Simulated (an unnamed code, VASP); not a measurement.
**Be2C: VASP beside the unnamed code**

```xyz
3
Lattice="0.0000 2.1553 2.1553 2.1553 0.0000 2.1553 2.1553 2.1553 0.0000" Properties=species:S:1:pos:R:3 pbc="T T T"
Be    1.0777    1.0777    1.0777
Be    3.2330    3.2330    3.2330
C     0.0000    0.0000    0.0000
```

Alike in both runs: task single point; functional PBEsol; k mesh 10 × 10 × 10; occupations gaussian, width 0.05 eV; no spin polarisation.

|  | VASP | unnamed code |
| --- | --- | --- |
| version | VASP 6.6.1 | unnamed code |
| potentials or method | VASP PAW PBE potentials, release 64 (Be, C) | scalar-relativistic, plane waves, PAW |
| plane-wave cutoff (eV) | 600 | 420 |
| valence electrons in the cell | 8 | 8 |

|  | VASP | unnamed code | unnamed code less VASP |
| --- | --- | --- | --- |
| gap on the k mesh at the Fermi level (eV) | 1.07 | 1.08 | +0.012 |
| least direct gap on the mesh (eV) | 4.11 | 4.12 | +0.008 |
| pressure (GPa) | 0.6 | 0.0 | -0.58 |

VASP's potentials were made for PBE, not for PBEsol.

Run times:

|  | VASP | unnamed code |
| --- | --- | --- |
| wall time | not given | 0.41 s |
| run on | 1 core | 4 threads |
| processor | Intel Xeon 8259CL | Arm Neoverse V1 |
| launch command | `mpirun -np 1 vasp_std > vasp.out` | `dft run input.yaml --threads 4 --pin off --max-ram 8192MiB --backend cpu --events-out ev --progress --plain --runs-dir out` |

Each time is that of a single run on a host shared with other jobs, which can slow it. A run may also have computed things that aren't shown. The unnamed code was a development build.
